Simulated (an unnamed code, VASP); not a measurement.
## P in VASP and in the unnamed code

```
CELL_PARAMETERS angstrom
6.51684 -0.00855 0.00000
-1.63298 2.82865 0.00000
0.00000 0.00000 36.58946
ATOMIC_POSITIONS crystal
P 0.33248 0.33452 0.22834
P 0.83255 0.33458 0.22834
P 0.16605 0.66813 0.19440
P 0.66603 0.66807 0.19442
P 0.16729 0.66525 0.35220
P 0.66730 0.66521 0.35220
P 0.50084 0.99879 0.31827
P 0.00080 0.99879 0.31827
```

Change from the starting cell: cell x2, atoms moved at random (sigma 0.15 Å) and cell strained at random (1.5 %), then relaxed without symmetry.

Alike in both runs: functional PBE; dispersion D3(BJ); k mesh 6 × 6 × 1; occupations gaussian, width 0.1 eV; no spin polarisation.

The unnamed code relaxed the structure, and its values are those at the end. VASP's run is a single point on that final structure, the one shown.

```csv
,VASP,unnamed code
version,VASP 6.6.1,unnamed code
potentials or method,"VASP PAW PBE potentials, release 64 (P)","scalar-relativistic, plane waves, PAW"
plane-wave cutoff (eV),520,420
valence electrons in the cell,40,40
```

VASP gave:

| Quantity | Value |
| --- | --- |
| gap on the k mesh at the Fermi level (eV) | 1.19 |
| least direct gap on the mesh (eV) | 1.19 |
| rms of the force components (eV/Å) | 0.058 |

Question: Estimate the unnamed code's values.

Answer: gap on the k mesh at the Fermi level (eV): 1.14; least direct gap on the mesh (eV): 1.15; rms of the force components (eV/Å): 0.006.

The unnamed code's warnings: slab cell height set.

How long it took:

- unnamed code: 6.1 min of wall time on 1 thread of an Arm Neoverse V1, started by `dft run input.yaml --threads 1 --pin off --max-ram 2048MiB --backend cpu --events-out ev --progress --plain --runs-dir out`.

Each run was timed once on a host shared with other jobs, which can slow it. The unnamed code's time covers its whole relaxation, of 7 steps. The unnamed code was a development build. These times show the scale of the cost.
